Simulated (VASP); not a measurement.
# Al (a cell with a defect) in VASP: relaxation of the atoms with PBE

Aim: the relaxation of the atoms of Al (a cell with a defect) with PBE.

All numbers are computed with VASP 6.6.1; they aren't measurements. Logs are shortened: lines on timing, memory, paths and dates and some standing lists are left out, and cuts for length are marked.

### 1 The cell of the first run

The cell holds a defect, 31 atoms: a = 8.100 Å, b = 8.100 Å, c = 8.100 Å, α = 90.00°, β = 90.00°, γ = 90.00°.

### 2 Relaxation of the atoms, PBE

Input file INCAR:

```
ALGO = Normal ; EDIFF = 1E-6
EDIFFG = -0.03 ; ENCUT = 520
GGA = PE ; IBRION = 2
ISIF = 2 ; ISMEAR = 0
KPAR = 4 ; LASPH = T
LCHARG = F ; LREAL = Auto
LWAVE = F ; NELM = 60
NSW = 80 ; PREC = Accurate
SIGMA = 0.15
```

Input file KPOINTS:

```
k-points
0
Gamma
  3 3 3
```

Input file POSCAR:

```
Al
1.0
    8.1000000000      0.0000000000      0.0000000000
    0.0000000000      8.1000000000      0.0000000000
    0.0000000000      0.0000000000      8.1000000000
Al
31
Direct
    0.7505691000      0.2484553000     -0.0059205000
    0.7533227000     -0.0006819000      0.2458264000
    0.0024893000      0.0027457000     -0.0077534000
    0.2522895000      0.2519983000      0.0041031000
    0.5028638000      0.4977868000      0.0072925000
    0.7602999000      0.7554159000     -0.0018410000
    0.2473906000     -0.0007779000      0.2430493000
    0.5013744000      0.2479615000      0.2471071000
    0.7567539000      0.5000361000      0.2459049000
    0.5009017000     -0.0054589000      0.5007104000
    0.7468409000      0.2492128000      0.4978233000
    0.7575063000     -0.0011637000      0.7501079000
   -0.0030645000      0.5032270000     -0.0022636000
    0.2537897000      0.7453225000      0.0019004000
   -0.0005339000      0.2495956000      0.2495458000
    0.2520196000      0.4997303000      0.2568603000
    0.5020622000      0.7519284000      0.2515615000
   -0.0057084000     -0.0022960000      0.4978600000
    0.2493966000      0.2429857000      0.5003339000
    0.4999499000      0.4908210000      0.4997721000
    0.7578418000      0.7532576000      0.4994093000
    0.2513390000      0.0050918000      0.7499596000
    0.4941457000      0.2469887000      0.7435580000
    0.7507670000      0.5001943000      0.7531029000
    0.0024741000      0.7547311000      0.2494480000
    0.0001299000      0.4986794000      0.4973696000
    0.2525333000      0.7475773000      0.5003824000
   -0.0104833000      0.2494586000      0.7505290000
    0.2432265000      0.5012407000      0.7561856000
    0.4950746000      0.7545866000      0.7485523000
    0.0028709000      0.7502663000      0.7512766000
```

Potentials or basis: VASP PAW PBE potentials, release 64 (Al).

The run is started by

```
cat potpaw_PBE.64/Al/POTCAR > POTCAR
mpirun -np 4 vasp_std > vasp.out
```

OUTCAR:

```text
EDIFF = 1E-6
   EDIFFG = -0.03
   ENCUT = 520
   GGA = PE
   IBRION = 2
   ISIF = 2
   ISMEAR = 0
   LASPH = T
   LREAL = Auto
   NELM = 60
   NSW = 80
   PREC = Accurate

 ion  position               nearest neighbor table
   1  0.751  0.248  0.994-  28 2.76  24 2.82  12 2.83   5 2.85   3 2.85   2 2.87  13 2.87   8 2.88
                             9 2.88  15 2.89  23 2.90
   2  0.753  0.999  0.246-   6 2.82  18 2.82  25 2.83  15 2.84  17 2.86  21 2.86   8 2.87   1 2.87
                            11 2.88   3 2.88  10 2.91
   3  0.002  0.003  0.992-  12 2.79  28 2.80   6 2.80  22 2.81  31 2.83   7 2.84   1 2.85   4 2.86
                             2 2.88  15 2.89  25 2.89  14 2.92
   4  0.252  0.252  0.004-   7 2.82   8 2.82   5 2.84  29 2.85  15 2.85   3 2.86  16 2.87  22 2.87
                            23 2.88  13 2.90  28 2.96
   5  0.503  0.498  0.007-   8 2.81   9 2.82   4 2.84  14 2.84   1 2.85  17 2.86  16 2.87  24 2.88
                            29 2.93  23 2.95   6 2.95  30 2.95
   6  0.760  0.755  0.998-  13 2.80  31 2.80   3 2.80  12 2.82   2 2.82  25 2.83  24 2.87   9 2.88
                            17 2.93  30 2.95   5 2.95
   7  0.247  0.999  0.243-  25 2.80   4 2.82  14 2.84   3 2.84  15 2.85  19 2.87  17 2.88   8 2.88
                            18 2.91  27 2.92  10 2.93
   8  0.501  0.248  0.247-   5 2.81   4 2.82  20 2.84  11 2.84   2 2.87  16 2.87   1 2.88   7 2.88
                            19 2.89  10 2.90   9 2.91
   9  0.757  0.500  0.246-  13 2.80   5 2.82  15 2.83  26 2.83  25 2.87  11 2.88   6 2.88   1 2.88
[... 31 lines left out ...]
  25  0.002  0.755  0.249-   7 2.80  18 2.82   6 2.83   2 2.83  21 2.83  14 2.86   9 2.87  27 2.87
                            13 2.88  26 2.89  16 2.89   3 2.89
  26  0.000  0.499  0.497-  16 2.82   9 2.83  15 2.85  21 2.85  27 2.87  29 2.88  28 2.88  11 2.88
                            25 2.89  19 2.89  24 2.89  31 2.90
  27  0.253  0.748  0.500-  30 2.81  16 2.81  10 2.84  17 2.85  31 2.87  25 2.87  26 2.87  29 2.88
                            20 2.89  22 2.90  18 2.91   7 2.92
  28  0.990  0.249  0.751-   1 2.76  12 2.77   3 2.80  24 2.80  11 2.84  13 2.87  26 2.88  18 2.89
                            29 2.90  22 2.90  19 2.92   4 2.96
  29  0.243  0.501  0.756-  13 2.79  31 2.80  14 2.81   4 2.85  26 2.88  27 2.88  30 2.89  23 2.90
                            28 2.90   5 2.93  20 2.94  19 2.95
  30  0.495  0.755  0.749-  10 2.79  27 2.81  22 2.83  14 2.83  29 2.89  12 2.90  24 2.92  21 2.93
                            20 2.94   6 2.95   5 2.95
  31  0.003  0.750  0.751-  29 2.80   6 2.80  13 2.83   3 2.83  12 2.83  21 2.85  27 2.87  18 2.87
                            14 2.87  24 2.88  22 2.88  26 2.90

  LATTYP: Found a simple cubic cell.
 ALAT       =     8.1000000000

  Lattice vectors:

 A1 = (   8.1000000000,   0.0000000000,   0.0000000000)
 A2 = (   0.0000000000,   8.1000000000,   0.0000000000)
 A3 = (   0.0000000000,   0.0000000000,   8.1000000000)

Analysis of symmetry for initial positions (statically):
=====================================================================
 Subroutine PRICEL returns:
 Original cell was already a primitive cell.

 Routine SETGRP: Setting up the symmetry group for a
 simple cubic supercell.

 Subroutine GETGRP returns: Found  1 space group operations
 (whereof  1 operations were pure point group operations)
 out of a pool of 48 trial point group operations.

The static configuration has the point symmetry C_1 .

Analysis of symmetry for dynamics (positions and initial velocities):
=====================================================================
 Subroutine PRICEL returns:
 Original cell was already a primitive cell.

 Routine SETGRP: Setting up the symmetry group for a
 simple cubic supercell.

 Subroutine GETGRP returns: Found  1 space group operations
 (whereof  1 operations were pure point group operations)
 out of a pool of 48 trial point group operations.

The dynamic configuration has the point symmetry C_1 .

 Subroutine INISYM returns: Found  1 space group operations
 (whereof  1 operations are pure point group operations),
 and found     1 'primitive' translations

----------------------------------------------------------------------------------------

                                     Primitive cell

  volume of cell :     531.4410

  direct lattice vectors                    reciprocal lattice vectors
     8.100000000  0.000000000  0.000000000     0.123456790  0.000000000  0.000000000
     0.000000000  8.100000000  0.000000000     0.000000000  0.123456790  0.000000000
     0.000000000  0.000000000  8.100000000     0.000000000  0.000000000  0.123456790

  length of vectors
     8.100000000  8.100000000  8.100000000     0.123456790  0.123456790  0.123456790

  position of ions in fractional coordinates (direct lattice)
[... 88 lines left out ...]
 ===========================================

 Found     14 irreducible k-points:

 Following reciprocal coordinates:
            Coordinates               Weight
  0.000000  0.000000  0.000000      1.000000
  0.333333  0.000000  0.000000      2.000000
  0.000000  0.333333  0.000000      2.000000
  0.000000  0.000000  0.333333      2.000000
  0.333333  0.333333  0.000000      2.000000
  0.000000  0.333333  0.333333      2.000000
  0.333333  0.000000  0.333333      2.000000
 -0.333333  0.333333  0.000000      2.000000
 -0.333333  0.000000  0.333333      2.000000
  0.000000 -0.333333  0.333333      2.000000
  0.333333  0.333333  0.333333      2.000000
 -0.333333  0.333333  0.333333      2.000000
 -0.333333 -0.333333  0.333333      2.000000
  0.333333 -0.333333  0.333333      2.000000
   k-points           NKPTS =     14   k-points in BZ     NKDIM =     14   number of bands    NBANDS=     62
   number of dos      NEDOS =    301   number of ions     NIONS =     31
   total plane-waves  NPLWV = 216000
   dimension x,y,z NGX =    60 NGY =   60 NGZ =   60
   dimension x,y,z NGXF=   120 NGYF=  120 NGZF=  120
   ions per type =              31
   NGX,Y,Z   is equivalent  to a cutoff of  12.31, 12.31, 12.31 a.u.
   NGXF,Y,Z  is equivalent  to a cutoff of  24.63, 24.63, 24.63 a.u.
 SYSTEM =  unknown system
   PREC   = accura    normal or accurate (medium, high low for compatibility)
   ISTART =      0    job   : 0-new  1-cont  2-samecut
   ICHARG =      2    charge: 1-file 2-atom 10-const
   ISPIN  =      1    spin polarized calculation?
   LNONCOLLINEAR =      F non collinear calculations
   LSORBIT =      F    spin-orbit coupling
   LASPH  =      T    aspherical Exc in radial PAW
   ENCUT  =  520.0 eV  38.22 Ry    6.18 a.u.  15.06 15.06 15.06*2*pi/ulx,y,z
   NELM   =     60;   NELMIN=  2; NELMDL= -5     # of ELM steps
   EDIFF  = 0.1E-05   stopping-criterion for ELM
   LREAL  =      T    real-space projection
   EDIFFG = -.3E-01   stopping-criterion for IOM
   NSW    =     80    number of steps for IOM
   IBRION =      2    ionic relax: 0-MD 1-quasi-New 2-CG
   NFREE  =      1    steps in history (QN), initial steepest desc. (CG)
   ISIF   =      2    stress and relaxation
   ISYM   =      2    0-nonsym 1-usesym 2-fastsym
   POTIM  = 0.5000    time-step for ionic-motion
   TEBEG  =    0.0;   TEEND  =   0.0 temperature during run
   PSTRESS=    0.0 pullay stress
   NELECT =      93.0000    total number of electrons
   NUPDOWN=      -1.0000    fix difference up-down
   EMIN   =  10.00;   EMAX   =-10.00  energy-range for DOS
   EFERMI =   0.00;   METHOD = LEGACY
   ISMEAR =     0;   SIGMA  =   0.15  broadening in eV -4-tet -1-fermi 0-gaus
   EFERMI_NEDOS =   21; number of points for ismear=-14 and -15
   IALGO  =     38    algorithm
   IMIX   =      4    mixing-type and parameters
     AMIX     =   0.40;   BMIX     =  1.00
     AMIX_MAG =   1.60;   BMIX_MAG =  1.00
  volume/ion in A,a.u.               =      17.14       115.69
  Fermi-wavevector in a.u.,A,eV,Ry     =   0.915695  1.730412 11.408446  0.838497
  Thomas-Fermi vector in A             =   2.040466
   LORBIT       =      0    0 simple, 1 ext, 2 COOP (PROOUT), +10 PAW based schemes
   GGA     = PE    functional components
   LHFCALC =     F    Hartree Fock is set to
   AEXX    =    0.0000 exact exchange contribution
   IVDW    =     0    specifies the selected vdW correction
   LEPSILON=     F    determine dielectric tensor
   LRPA    =     F    only Hartree local field effects (RPA)
 conjugate gradient relaxation of ions
 non-spin polarized calculation
 Gauss-broadening in eV      SIGMA  =   0.15
  energy-cutoff  :      520.00
  volume of cell :      531.44
 maximum number of plane-waves:     14358
   NGX = 31   NGY = 31   NGZ = 31

--------------------------------------- Ionic step        1  -------------------------------------------

 number of electron      93.0000000 magnetization

 Free energy of the ion-electron system (eV)
  ---------------------------------------------------
  ext. energy  EPLUGINS =         0.00000000
  ---------------------------------------------------
  free energy    TOTEN  =      -115.78584958 eV

  energy without entropy =     -115.68004851  energy(sigma->0) =     -115.73294905

------------------------ aborting loop because EDIFF is reached ----------------------------------------

  FORCE on cell =-STRESS in cart. coord.  units (eV):
  Direction    XX          YY          ZZ          XY          YZ          ZX
  --------------------------------------------------------------------------------------
  -------------------------------------------------------------------------------------
  Total       -2.6753086     -3.1993168     -3.1746481      0.0310346     -0.1541263     -0.0642311
  in kB       -8.0654649     -9.6452340     -9.5708634      0.0935625     -0.4646568     -0.1936427
  external PRESSURE =      -9.0938541 kB  Pullay stress =       0.0000000 kB
[... 507 lines left out ...]
--------------------------------------- Ionic step        9  -------------------------------------------

 number of electron      92.9999999 magnetization

 Free energy of the ion-electron system (eV)
  ---------------------------------------------------
  ext. energy  EPLUGINS =         0.00000000
  ---------------------------------------------------
  free energy    TOTEN  =      -116.00883215 eV

  energy without entropy =     -115.89940977  energy(sigma->0) =     -115.95412096

 E-fermi :   7.4569     XC(G=0): -10.0289

 val. band max:        7.4055401516   @ k =   0.3333   0.3333   0.3333
 cond. band min:       7.4579773442   @ k =   0.3333   0.3333   0.3333
 fundamental gap:      0.0524371926
 Fermi energy:         7.4569336136

 k-point     1 :       0.0000    0.0000    0.0000
  band No.  band energies     occupation
      1      -3.3712      2.00000
      2      -1.2161      2.00000
      3      -1.2140      2.00000
      4      -1.1731      2.00000
      5      -1.1718      2.00000
      6      -1.1709      2.00000
[... 843 lines left out ...]
     57       9.2731      0.00000
     58       9.5237      0.00000
 [bands above 58 left out]

------------------------ aborting loop because EDIFF is reached ----------------------------------------

  FORCE on cell =-STRESS in cart. coord.  units (eV):
  Direction    XX          YY          ZZ          XY          YZ          ZX
  --------------------------------------------------------------------------------------
  -------------------------------------------------------------------------------------
  Total       -3.9128614     -3.8811273     -3.9074910     -0.0214130     -0.0058702      0.0014066
  in kB      -11.7964137    -11.7007422    -11.7802229     -0.0645556     -0.0176973      0.0042405
  external PRESSURE =     -11.7591263 kB  Pullay stress =       0.0000000 kB
[... 46 lines left out ...]
  FREE ENERGIE OF THE ION-ELECTRON SYSTEM (eV)
  ---------------------------------------------------
  free  energy   TOTEN  =      -116.0088321542 eV

  energy  without entropy=     -115.8994097656  energy(sigma->0) =     -115.95412096

 reached required accuracy - stopping structural energy minimisation
```

Wall time 6.2 min (4 MPI ranks of Intel Xeon 6975P-C (Granite Rapids), shared host); peak memory 0.69 GiB.

Results:

- Free energy: -116.0088 eV
- Energy gained by relaxing: 7.2 meV/atom
- Ionic steps: 9
- Pressure after relaxing: -1.2 GPa
- Largest force after relaxing: 0.024 eV/Å
- Band gap on the k mesh: zero (an odd number of electrons rules out a gap without spin polarisation)

Forces on the atoms (eV/Å):
```
Al   0.012 -0.004  0.012
Al  -0.006  0.003  0.002
Al  -0.008 -0.007  0.008
Al   0.006 -0.009  0.002
Al  -0.007 -0.003 -0.012
Al  -0.008 -0.006  0.008
Al  -0.018  0.008 -0.001
Al  -0.005 -0.006 -0.001
Al   0.016  0.010  0.000
Al  -0.002  0.004 -0.003
Al   0.020  0.001  0.007
Al   0.015 -0.003  0.019
Al   0.002 -0.013 -0.007
Al  -0.001  0.004 -0.006
Al   0.005  0.000  0.011
Al  -0.002 -0.004 -0.002
Al  -0.017  0.009 -0.001
Al   0.005  0.002  0.003
Al  -0.001  0.008 -0.002
Al   0.007  0.002 -0.006
Al   0.009 -0.002  0.002
Al  -0.003 -0.001 -0.003
Al   0.001  0.006 -0.001
Al   0.012 -0.006 -0.003
Al  -0.018  0.004  0.004
Al  -0.002 -0.004 -0.001
Al  -0.006 -0.002 -0.008
Al   0.009  0.003 -0.007
Al  -0.012  0.004  0.004
Al   0.001  0.002 -0.006
Al  -0.003  0.001 -0.013
```

The path:
```csv
step,energy change (eV),largest force (eV/Å),pressure (GPa)
1,0.0000,0.5387,-0.91
2,-0.1111,0.3283,-1.03
3,-0.1906,0.1669,-1.12
4,-0.1907,0.1735,-1.12
5,-0.2052,0.1123,-1.14
6,-0.2145,0.0852,-1.16
7,-0.2189,0.0534,-1.17
8,-0.2214,0.0503,-1.17
9,-0.2230,0.0242,-1.18
```

Final structure:
```cif
data_structure
_symmetry_space_group_name_H-M 'P 1'
_symmetry_Int_Tables_number 1
_cell_length_a 8.1000
_cell_length_b 8.1000
_cell_length_c 8.1000
_cell_angle_alpha 90.000
_cell_angle_beta 90.000
_cell_angle_gamma 90.000
_cell_volume 531.44
loop_
_atom_site_label
_atom_site_type_symbol
_atom_site_fract_x
_atom_site_fract_y
_atom_site_fract_z
_atom_site_occupancy
Al1 Al 0.74782 0.24751 0.99871 1
Al2 Al 0.74904 0.99971 0.24687 1
Al3 Al 0.00116 0.00030 0.99882 1
Al4 Al 0.25240 0.24833 0.99951 1
Al5 Al 0.50119 0.49993 0.00003 1
Al6 Al 0.74919 0.75270 0.99914 1
Al7 Al 0.25365 0.99927 0.24706 1
Al8 Al 0.50056 0.24739 0.24716 1
Al9 Al 0.75148 0.49936 0.25033 1
Al10 Al 0.50069 0.99919 0.49926 1
Al11 Al 0.75076 0.25075 0.49893 1
Al12 Al 0.74789 0.99974 0.75053 1
Al13 Al 0.00046 0.50046 0.99949 1
Al14 Al 0.25324 0.75156 0.99994 1
Al15 Al 0.00046 0.25083 0.24967 1
Al16 Al 0.25007 0.49959 0.25104 1
Al17 Al 0.50174 0.75136 0.24756 1
Al18 Al 0.00041 0.99945 0.49899 1
Al19 Al 0.24905 0.24968 0.49941 1
Al20 Al 0.50021 0.49909 0.49997 1
Al21 Al 0.75154 0.74837 0.49930 1
Al22 Al 0.25282 0.99971 0.75202 1
Al23 Al 0.50009 0.24719 0.75177 1
Al24 Al 0.75106 0.50005 0.74845 1
Al25 Al 0.00153 0.74861 0.25042 1
Al26 Al 0.00071 0.49957 0.49950 1
Al27 Al 0.25013 0.74860 0.50003 1
Al28 Al 0.99971 0.25078 0.74833 1
Al29 Al 0.24986 0.49925 0.74856 1
Al30 Al 0.50056 0.75180 0.75224 1
Al31 Al 0.00096 0.74878 0.74872 1
```

Levels at points of the mesh, in eV from the Fermi level:
| k point | band 44 | band 45 | band 46 | band 47 | band 48 | band 49 | band 50 | band 51 |
| --- | --- | --- | --- | --- | --- | --- | --- | --- |
| (0.00, 0.00, 0.00) | -0.28 | -0.28 | 0.41 | 0.50 | 0.50 | 0.50 | 0.54 | 0.54 |

The gap in the log of VASP goes by the Fermi energy; the results here count the filled bands.